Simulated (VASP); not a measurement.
# MoS2 (m.a) in VASP: single point with PBEsol+D3(BJ)

Aim: the single point of MoS2 (m.a) with PBEsol+D3(BJ).

Everything below comes from runs of VASP 6.6.1. Logs are shortened: lines on timing, memory, paths and dates and some standing lists are left out, and cuts for length are marked.

## Step 1: The cell of the first run

The cell holds a slab with vacuum, 3 atoms: a = 3.149 Å, b = 3.149 Å, c = 24.520 Å, α = 90.00°, β = 90.00°, γ = 120.00°.

## Step 2: Single point, PBEsol+D3(BJ)

INCAR reads:

```
ALGO = Normal
DIPOL = 0.5 0.5 0.379
EDIFF = 1E-6
ENCUT = 400
GGA = PS
GGA_COMPAT = F
IDIPOL = 3
ISIF = 2
ISMEAR = 0
IVDW = 12
LASPH = T
LCHARG = F
LDIPOL = T
LREAL = F
LWAVE = F
NBANDS = 20
NELM = 120
NELMDL = -8
PREC = Accurate
SIGMA = 0.04
```

KPOINTS reads:

```
k-points
0
Gamma
  12 12 1
```

POSCAR reads:

```
MoS2
1.0
    3.1491105817      0.0000000000      0.0000000000
   -1.5745552909      2.7272097631      0.0000000000
    0.0000000000      0.0000000000     24.5200000000
S Mo
2 1
Direct
    0.6666666667      0.3333333333      0.3156973801
    0.6666666667      0.3333333333      0.4421124299
    0.3333333333      0.6666666667      0.3790366701
```

Potentials or basis: VASP PAW PBE potentials, release 64 (S, Mo_sv).

Command:

```
> cat potpaw_PBE.64/S/POTCAR potpaw_PBE.64/Mo_sv/POTCAR > POTCAR
> mpirun -np 1 vasp_std > vasp.out
```

OUTCAR:

```text
EDIFF = 1E-6
   ENCUT = 400
   GGA = PS
   ISIF = 2
   ISMEAR = 0
   IVDW = 12
   LASPH = T
   LREAL = F
   NELM = 120
   NELMDL = -8
   PREC = Accurate
 IVDW          = 12

 ion  position               nearest neighbor table
   1  0.667  0.333  0.316-   3 2.39   3 2.39   3 2.39
   2  0.667  0.333  0.442-   3 2.39   3 2.39   3 2.39
   3  0.333  0.667  0.379-   2 2.39   2 2.39   2 2.39   1 2.39   1 2.39   1 2.39

  LATTYP: Found a hexagonal cell.
 ALAT       =     3.1491105817
 C/A-ratio  =     7.7863254922

  Lattice vectors:

 A1 = (   3.1491105817,   0.0000000000,   0.0000000000)
 A2 = (  -1.5745552909,   2.7272097631,   0.0000000000)
 A3 = (   0.0000000000,   0.0000000000,  24.5200000000)

Analysis of symmetry for initial positions (statically):
=====================================================================
 Subroutine PRICEL returns:
 Original cell was already a primitive cell.

 Routine SETGRP: Setting up the symmetry group for a
 hexagonal supercell.

 Subroutine GETGRP returns: Found  6 space group operations
 (whereof  6 operations were pure point group operations)
 out of a pool of 24 trial point group operations.

The static configuration has the point symmetry C_3v.

Analysis of symmetry for dynamics (positions and initial velocities):
=====================================================================
 Subroutine PRICEL returns:
 Original cell was already a primitive cell.

 Routine SETGRP: Setting up the symmetry group for a
 hexagonal supercell.

 Subroutine GETGRP returns: Found  6 space group operations
 (whereof  6 operations were pure point group operations)
 out of a pool of 24 trial point group operations.

The dynamic configuration has the point symmetry C_3v.

 Subroutine INISYM returns: Found  6 space group operations
 (whereof  6 operations are pure point group operations),
 and found     1 'primitive' translations

----------------------------------------------------------------------------------------

                                     Primitive cell

  volume of cell :     210.5848

  direct lattice vectors                    reciprocal lattice vectors
     3.149110582  0.000000000  0.000000000     0.317549979  0.183337566  0.000000000
    -1.574555291  2.727209763  0.000000000     0.000000000  0.366675132  0.000000000
     0.000000000  0.000000000 24.520000000     0.000000000  0.000000000  0.040783034

  length of vectors
     3.149110582  3.149110582 24.520000000     0.366675132  0.366675132  0.040783034

  position of ions in fractional coordinates (direct lattice)
     0.666666667  0.333333333  0.315697380
     0.666666667  0.333333333  0.442112430
     0.333333333  0.666666667  0.379036670

  ion indices of the primitive-cell ions
   primitive index   ion index
                 1           1
                 2           2
                 3           3

----------------------------------------------------------------------------------------

 KPOINTS: k-points

Automatic generation of k-mesh.
 Grid dimensions read from file:
 generate k-points for:   12   12    1

 Generating k-lattice:

  Cartesian coordinates                     Fractional coordinates (reciprocal lattice)
     0.026462498  0.015278131  0.000000000     0.083333333  0.000000000  0.000000000
     0.000000000  0.030556261  0.000000000     0.000000000  0.083333333  0.000000000
     0.000000000  0.000000000  0.040783034     0.000000000  0.000000000  1.000000000

  Length of vectors
     0.030556261  0.030556261  0.040783034

  Shift w.r.t. Gamma in fractional coordinates (k-lattice)
     0.000000000  0.000000000  0.000000000

 Subroutine IBZKPT returns following result:
 ===========================================

 Found     19 irreducible k-points:

 Following reciprocal coordinates:
            Coordinates               Weight
  0.000000  0.000000  0.000000      1.000000
  0.083333  0.000000  0.000000      6.000000
  0.166667  0.000000  0.000000      6.000000
  0.250000  0.000000  0.000000      6.000000
  0.333333  0.000000  0.000000      6.000000
  0.416667  0.000000  0.000000      6.000000
[... 11 lines left out ...]
  0.333333  0.250000  0.000000     12.000000
  0.333333  0.333333  0.000000      2.000000
   k-points           NKPTS =     19   k-points in BZ     NKDIM =     19   number of bands    NBANDS=     20
   number of dos      NEDOS =    301   number of ions     NIONS =      3
   total plane-waves  NPLWV =  92160
   dimension x,y,z NGX =    24 NGY =   24 NGZ =  160
   dimension x,y,z NGXF=    48 NGYF=   48 NGZF=  320
   ions per type =               2   1
   NGX,Y,Z   is equivalent  to a cutoff of  12.67, 12.67, 10.85 a.u.
   NGXF,Y,Z  is equivalent  to a cutoff of  25.34, 25.34, 21.70 a.u.
 SYSTEM =  unknown system
   PREC   = accura    normal or accurate (medium, high low for compatibility)
   ISTART =      0    job   : 0-new  1-cont  2-samecut
   ICHARG =      2    charge: 1-file 2-atom 10-const
   ISPIN  =      1    spin polarized calculation?
   LNONCOLLINEAR =      F non collinear calculations
   LSORBIT =      F    spin-orbit coupling
   LASPH  =      T    aspherical Exc in radial PAW
   ENCUT  =  400.0 eV  29.40 Ry    5.42 a.u.   5.14  5.14 39.99*2*pi/ulx,y,z
   NELM   =    120;   NELMIN=  2; NELMDL= -8     # of ELM steps
   EDIFF  = 0.1E-05   stopping-criterion for ELM
   LREAL  =      F    real-space projection
   EDIFFG = 0.1E-04   stopping-criterion for IOM
   NSW    =      0    number of steps for IOM
   IBRION =     -1    ionic relax: 0-MD 1-quasi-New 2-CG
   NFREE  =      0    steps in history (QN), initial steepest desc. (CG)
   ISIF   =      2    stress and relaxation
   ISYM   =      2    0-nonsym 1-usesym 2-fastsym
   POTIM  = 0.5000    time-step for ionic-motion
   TEBEG  =    0.0;   TEEND  =   0.0 temperature during run
   PSTRESS=    0.0 pullay stress
   NELECT =      26.0000    total number of electrons
   NUPDOWN=      -1.0000    fix difference up-down
   EMIN   =  10.00;   EMAX   =-10.00  energy-range for DOS
   EFERMI =   0.00;   METHOD = LEGACY
   ISMEAR =     0;   SIGMA  =   0.04  broadening in eV -4-tet -1-fermi 0-gaus
   EFERMI_NEDOS =   21; number of points for ismear=-14 and -15
   IALGO  =     38    algorithm
   IMIX   =      4    mixing-type and parameters
     AMIX     =   0.40;   BMIX     =  1.00
     AMIX_MAG =   1.60;   BMIX_MAG =  1.00
  volume/ion in A,a.u.               =      70.19       473.70
  Fermi-wavevector in a.u.,A,eV,Ry     =   0.815186  1.540479  9.041466  0.664529
  Thomas-Fermi vector in A             =   1.925229
   LORBIT       =      0    0 simple, 1 ext, 2 COOP (PROOUT), +10 PAW based schemes
   GGA     = PS    functional components
   LHFCALC =     F    Hartree Fock is set to
   AEXX    =    0.0000 exact exchange contribution
   IVDW    =    12    specifies the selected vdW correction
   LEPSILON=     F    determine dielectric tensor
   LRPA    =     F    only Hartree local field effects (RPA)
 non-spin polarized calculation
 Gauss-broadening in eV      SIGMA  =   0.04
  energy-cutoff  :      400.00
  volume of cell :      210.58
 maximum number of plane-waves:      3854
 NGX is ok and might be reduce to    24
   NGX = 11   NGY = 11   NGZ = 79

 dipolmoment           0.000000      0.000000     -0.000095 electrons x Angstroem

 number of electron      25.9999999 magnetization

 dipolmoment           0.000000      0.000000      0.000259 electrons x Angstroem

 Free energy of the ion-electron system (eV)
  ---------------------------------------------------
  ext. energy  EPLUGINS =         0.00000000
  ---------------------------------------------------
  free energy    TOTEN  =       -23.42156815 eV

  energy without entropy =      -23.42156815  energy(sigma->0) =      -23.42156815

 E-fermi :  -2.4021     XC(G=0):  -3.1631

 val. band max:       -2.7366248135   @ k =   0.3333   0.3333   0.0000
 cond. band min:      -0.9680613583   @ k =   0.3333   0.3333   0.0000
 fundamental gap:      1.7685634552
 Fermi energy:        -2.4020748338

 k-point     1 :       0.0000    0.0000    0.0000
  band No.  band energies     occupation
      1     -63.4243      2.00000
      2     -37.6355      2.00000
      3     -37.3835      2.00000
      4     -37.3835      2.00000
      5     -16.9415      2.00000
      6     -15.5558      2.00000
[... 12 lines left out ...]
     19       2.9479      0.00000
     20       3.3786      0.00000

 k-point     2 :       0.0833    0.0000    0.0000
  band No.  band energies     occupation
      1     -63.4214      2.00000
      2     -37.6298      2.00000
      3     -37.4126      2.00000
      4     -37.3901      2.00000
      5     -16.8326      2.00000
      6     -15.5123      2.00000
[... 12 lines left out ...]
     19       3.0866      0.00000
     20       3.5567      0.00000

 k-point     3 :       0.1667    0.0000    0.0000
  band No.  band energies     occupation
      1     -63.4133      2.00000
      2     -37.6141      2.00000
      3     -37.4919      2.00000
      4     -37.4080      2.00000
      5     -16.5227      2.00000
      6     -15.3889      2.00000
[... 12 lines left out ...]
     19       3.4919      0.00000
     20       3.9835      0.00000

 k-point     4 :       0.2500    0.0000    0.0000
  band No.  band energies     occupation
      1     -63.4023      2.00000
      2     -37.5988      2.00000
      3     -37.5924      2.00000
      4     -37.4326      2.00000
      5     -16.0634      2.00000
      6     -15.2075      2.00000
[... 314 lines left out ...]
 k-point    18 :       0.3333    0.2500    0.0000
  band No.  band energies     occupation
      1     -63.3761      2.00000
      2     -37.7346      2.00000
      3     -37.6043      2.00000
      4     -37.5410      2.00000
      5     -14.7331      2.00000
      6     -14.6534      2.00000
[... 12 lines left out ...]
     19       5.5696      0.00000
     20       6.6548      0.00000

 k-point    19 :       0.3333    0.3333    0.0000
  band No.  band energies     occupation
      1     -63.3747      2.00000
      2     -37.7033      2.00000
      3     -37.6534      2.00000
      4     -37.5381      2.00000
      5     -14.6487      2.00000
      6     -14.6089      2.00000
[... 12 lines left out ...]
     19       4.9352      0.00000
     20       6.9487      0.00000

------------------------ aborting loop because EDIFF is reached ----------------------------------------

 vacuum level on the upper side and lower side of the slab       (xc-potential included)        -0.008        -0.013

 Edisp (eV)   -0.73570

 E8    (eV) :    -0.4824

  FORCE on cell =-STRESS in cart. coord.  units (eV):
  Direction    XX          YY          ZZ          XY          YZ          ZX
  --------------------------------------------------------------------------------------
  -------------------------------------------------------------------------------------
  Total      -0.97927    -0.97927     0.07486     0.00000     0.00000    -0.00000
  in kB      -7.45053    -7.45053     0.56955     0.00000     0.00000    -0.00000
  external pressure =       -4.78 kB  Pullay stress =        0.00 kB

 VOLUME and BASIS-vectors are now :
 -----------------------------------------------------------------------------
  energy-cutoff  :      400.00
  volume of cell :      210.58
      direct lattice vectors                 reciprocal lattice vectors
     3.149110582  0.000000000  0.000000000     0.317549979  0.183337566  0.000000000
    -1.574555291  2.727209763  0.000000000     0.000000000  0.366675132  0.000000000
     0.000000000  0.000000000 24.520000000     0.000000000  0.000000000  0.040783034

 POSITION                                       TOTAL-FORCE (eV/Angst)
 -----------------------------------------------------------------------------------
      1.57456      0.90907      7.74090         0.000000     -0.000000     -0.010155
      1.57456      0.90907     10.84060         0.000000     -0.000000      0.112844
     -0.00000      1.81814      9.29398        -0.000000      0.000000     -0.102689
 -----------------------------------------------------------------------------------
    total drift:                                0.000000      0.000000     -0.000133

  FREE ENERGIE OF THE ION-ELECTRON SYSTEM (eV)
  ---------------------------------------------------
  free  energy   TOTEN  =       -24.1572703426 eV

  energy  without entropy=      -24.1572703426  energy(sigma->0) =      -24.15727034

 vacuum level on the upper side and lower side of the slab         3.217         3.211
```

Wall time 2.8 min (1 thread of Intel Xeon 8259CL, shared host); peak memory 0.28 GiB.

What came out:

- Free energy: -24.1573 eV
- Largest force: 0.113 eV/Å
- Band gap on the k mesh: 1.77 eV, direct
- Dispersion energy per atom: -0.245 eV

Forces in eV/Å, atoms in the order of the input:
```
S    0.000  0.000 -0.010
S    0.000  0.000  0.113
Mo   0.000  0.000 -0.103
```

Levels at points of the mesh, in eV from the valence-band top:
```tsv
k point	band 9	band 10	band 11	band 12	band 13	band 14	band 15	band 16	band 17	band 18
(0.00, 0.00, 0.00)	-2.66	-1.80	-1.49	-1.49	-0.01	2.89	2.89	3.19	3.19	5.53
(0.50, 0.00, 0.00)	-4.16	-3.22	-1.88	-0.91	-0.64	2.38	2.91	3.99	4.51	6.22
```

Caveat: the PAW data sets were made with another functional, which shifts forces and pressure a little.
